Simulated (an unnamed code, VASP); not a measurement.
**Two plane-wave programs on AlGaN2**

Contents of POSCAR:

```
AlGaN2
1.0
    3.1251726635      0.0000000000      0.0000000000
    0.0000000000      3.1251726635      0.0000000000
    0.0000000000      0.0000000000      4.4238379400
Al Ga N
1 1 2
Direct
    0.5000000000      0.5000000000      0.5000000000
    0.0000000000      0.0000000000      0.0000000000
    0.5000000000      0.0000000000      0.7382648100
    0.0000000000      0.5000000000      0.2617351900
```

The input INCAR.step1:

```
SYSTEM = AlGaN2
PREC = Accurate
ENCUT = 1460
ISMEAR = 0
SIGMA = 0.05
LREAL = .FALSE.
LASPH = .TRUE.
NELM = 120
NBANDS = 21
GGA = PE
ALGO = Normal
EDIFF = 1E-5
LWAVE = .TRUE.
LCHARG = .FALSE.
GGA_COMPAT = .FALSE.
```

INCAR.step2

```
SYSTEM = AlGaN2
PREC = Accurate
ENCUT = 1460
EDIFF = 1E-6
ISMEAR = 0
SIGMA = 0.05
LREAL = .FALSE.
LASPH = .TRUE.
NELM = 120
ALGO = Normal
ISIF = 2
LWAVE = .FALSE.
LCHARG = .FALSE.
METAGGA = R2SCAN
LMIXTAU = .TRUE.
NBANDS = 21
ISTART = 1
GGA_COMPAT = .FALSE.
```

KPOINTS

```
Automatic mesh
0
G
  8 8 6
  0 0 0
```

Input for the unnamed code:

```yaml
crystal:
  lattice:
    - [3.1251726635, 0.0, 0.0]
    - [0.0, 3.1251726635, 0.0]
    - [0.0, 0.0, 4.42383794]
  atoms:
    - { symbol: Al, position: [0.5, 0.5, 0.5] }
    - { symbol: Ga, position: [0.0, 0.0, 0.0] }
    - { symbol: "N", position: [0.5, 0.0, 0.73826481] }
    - { symbol: "N", position: [0.0, 0.5, 0.26173519] }
basis:
  ecutwfc: 500
kpoints:
  mp_grid: { grid: [8, 8, 6] }
hamiltonian:
  xc: r2scan
scf:
  occupations: { method: gaussian, width: 0.05 }
output:
  forces: true
  stress: true
  eigenvalues: true
  write_density: true
  write_potential: true
  elf: true
  volumetric_format: npy
```

Change from the starting cell: strain -0.0050 x Voigt [1, 1, 0, 0, 0, 0], atoms carried along.

Alike in both runs: task single point; functional r2SCAN; k mesh 8 × 8 × 6; occupations gaussian, width 0.05 eV; no spin polarisation.

|  | VASP | unnamed code |
| --- | --- | --- |
| version | VASP 6.6.1 | unnamed code |
| potentials or method | VASP PAW PBE potentials, release 64 (Al, Ga_d, N_h) | scalar-relativistic, plane waves, PAW |
| plane-wave cutoff (eV) | 1460 | 500 |
| valence electrons in the cell | 26 | 26 |

The unnamed code gave:

```
gap on the k mesh at the Fermi level (eV)                     : 3.42
least direct gap on the mesh (eV)                             : 3.42
pressure (GPa)                                                : 1.7
traceless stress, the component that is largest in VASP (GPa) : -0.48
rms of the force components (eV/Å)                            : 0.042
```

Problem. Estimate VASP's values.

Solution. gap on the k mesh at the Fermi level (eV): 3.43; least direct gap on the mesh (eV): 3.43; pressure (GPa): 2.0; traceless stress, the component that is largest in VASP (GPa): -0.44; rms of the force components (eV/Å): 0.004.

VASP's potentials were made for PBE, not for r2SCAN. Atom by atom the forces differ by 0.038 eV/Å (rms over components).

How long it took:

- unnamed code: 6.1 s of wall time on 1 thread of an Intel Xeon 6975P-C (Granite Rapids), started by `dft run input.yaml --threads 1 --pin off --max-ram 2560MiB --backend cpu --events-out ev --progress --plain --runs-dir out`.

Each time is that of a single run on a host shared with other jobs, which can slow it. A time includes anything else that the run computed. The unnamed code was a development build.
